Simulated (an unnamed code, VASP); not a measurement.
# KCu31O16: VASP beside the unnamed code

```
K Cu O
1.0
     8.52000    0.00000    0.00000
     0.00000    8.52000    0.00000
     0.00000    0.00000    8.52000
K Cu O
1 31 16
Direct
  0.12500 0.12500 0.12500
  0.12500 0.12500 0.62500
  0.12500 0.62500 0.12500
  0.12500 0.62500 0.62500
  0.62500 0.12500 0.12500
  0.62500 0.12500 0.62500
  0.62500 0.62500 0.12500
  0.62500 0.62500 0.62500
  0.14599 0.39680 0.39680
  0.12500 0.38950 0.86050
  0.12500 0.86050 0.38950
  0.10401 0.85320 0.85320
  0.63150 0.37792 0.37792
  0.62500 0.37576 0.87424
  0.62500 0.87424 0.37576
  0.61850 0.87208 0.87208
  0.39680 0.39680 0.14599
  0.37792 0.37792 0.63150
  0.38950 0.86050 0.12500
  0.37576 0.87424 0.62500
  0.86050 0.38950 0.12500
  0.87424 0.37576 0.62500
  0.85320 0.85320 0.10401
  0.87208 0.87208 0.61850
  0.39680 0.14599 0.39680
  0.38950 0.12500 0.86050
  0.37792 0.63150 0.37792
  0.37576 0.62500 0.87424
  0.86050 0.12500 0.38950
  0.85320 0.10401 0.85320
  0.87424 0.62500 0.37576
  0.87208 0.61850 0.87208
  0.96546 0.96546 0.96546
  0.00050 0.00050 0.49742
  0.00050 0.49742 0.00050
  0.99523 0.50361 0.50361
  0.49742 0.00050 0.00050
  0.50361 0.99523 0.50361
  0.50361 0.50361 0.99523
  0.50163 0.50163 0.50163
  0.28454 0.28454 0.28454
  0.24950 0.24950 0.75258
  0.24950 0.75258 0.24950
  0.25477 0.74639 0.74639
  0.75258 0.24950 0.24950
  0.74639 0.25477 0.74639
  0.74639 0.74639 0.25477
  0.74837 0.74837 0.74837
```

Alike in both runs: functional PBE; k mesh 2 × 2 × 2; occupations fermi-dirac, width 0.01 eV; no spin polarisation.

The unnamed code relaxed the structure, and its values are those at the end. VASP's run is a single point on that final structure, the one shown.

```csv
,VASP,unnamed code
version,VASP 6.6.1,unnamed code
potentials or method,"VASP PAW PBE potentials, release 64 (K_sv, Cu, O)","plane-wave PAW, scalar-relativistic"
plane-wave cutoff (eV),520,420
valence electrons in the cell,446,694
```

The unnamed code gave:

```
gap on the k mesh at the Fermi level (eV) : 0.62
pressure (GPa)                            : 6.6
rms of the force components (eV/Å)        : 0.002
```

Question: Which values does VASP return?

Answer: gap on the k mesh at the Fermi level (eV): 0.63; pressure (GPa): 7.3; rms of the force components (eV/Å): 0.008.

VASP's potentials hold 446 valence electrons a cell and the unnamed code's 694, so a difference there can come from the potentials and not from the codes. The unnamed code's warnings: stress scf threshold loose.

Time and hardware:

|  | VASP | unnamed code |
| --- | --- | --- |
| wall time | not given | 189 s |
| run on | 4 cores (one MPI rank each) | 4 threads |
| processor | Intel Xeon Platinum 8259CL (Skylake/Cascade Lake) | Arm Neoverse V1 |
| launch command | `mpirun -np 4 vasp_std > vasp.out` | `dft run input.yaml --threads 4 --pin off --max-ram 8192MiB --backend cpu --events-out ev --progress --plain --runs-dir out` |

Each run was timed once on a shared host, so it is rough. The unnamed code's time covers its whole relaxation, of 5 steps. The unnamed code was a development build. These times show the scale of the cost.
